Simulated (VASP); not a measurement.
Input of a VASP 6.6.1 run:

INCAR

```
PREC     = Accurate       # precision mode
ENCUT    = 600            # plane-wave cutoff, eV
EDIFF    = 1E-6           # SCF threshold, eV
ISMEAR   = 0              # smearing method
SIGMA    = 0.1            # smearing width, eV
LREAL    = False          # projectors in reciprocal space
LASPH    = True           # aspherical terms in the spheres
NELM     = 120            # most SCF steps
ALGO     = Normal         # electronic algorithm
ISIF     = 2              # what is computed and relaxed
LWAVE    = False          # write WAVECAR
LCHARG   = True           # write CHGCAR
GGA      = PE             # functional
LELF     = True           # ELF
LVHAR    = True         
NBANDS   = 32             # bands
GGA_COMPAT= False
```

Contents of KPOINTS:

```
regular mesh
0
Gamma
  4 4 6
```

POSCAR

```
Sc2B5F
1.0
    4.9245616900      0.0000000000      0.0000000000
    0.0000000000      4.9245616900      0.0000000000
    0.0000000000      0.0000000000      3.4257147500
Sc B F
2 5 1
Direct
    0.0000000000      0.5000000000      0.5000000000
    0.5000000000      0.0000000000      0.5000000000
    0.0000000000      0.0000000000      0.5000000000
    0.7794817100      0.7794817100      0.0000000000
    0.2205182900      0.7794817100      0.0000000000
    0.2205182900      0.2205182900      0.0000000000
    0.7794817100      0.2205182900      0.0000000000
    0.0000000000      0.0000000000      0.0000000000
```

Potentials or basis: VASP PAW PBE potentials, release 64 (Sc_sv, B, F).

Run with:

```console
$ cat potpaw_PBE.64/Sc_sv/POTCAR potpaw_PBE.64/B/POTCAR potpaw_PBE.64/F/POTCAR > POTCAR
$ mpirun -np 1 vasp_std > vasp.out
```

(1) Predict the pressure.

(2) What does it give for the largest force?

(3) What does it give for the band gap on the k mesh?

## Answers

(1) 33.7 GPa.

(2) 3.885 eV/Å.

(3) zero (bands 22 and 23 overlap by 1.46 eV).

Caveat: the cell stands under pressure; forces of over 1 eV/Å act on the atoms, so gaps and moduli don't describe the material at rest.

Run time: the PBE single point behind this (8 atoms in its input) took 63 s of wall time on one MPI rank of Intel Xeon 8481C. The host was shared with other jobs.
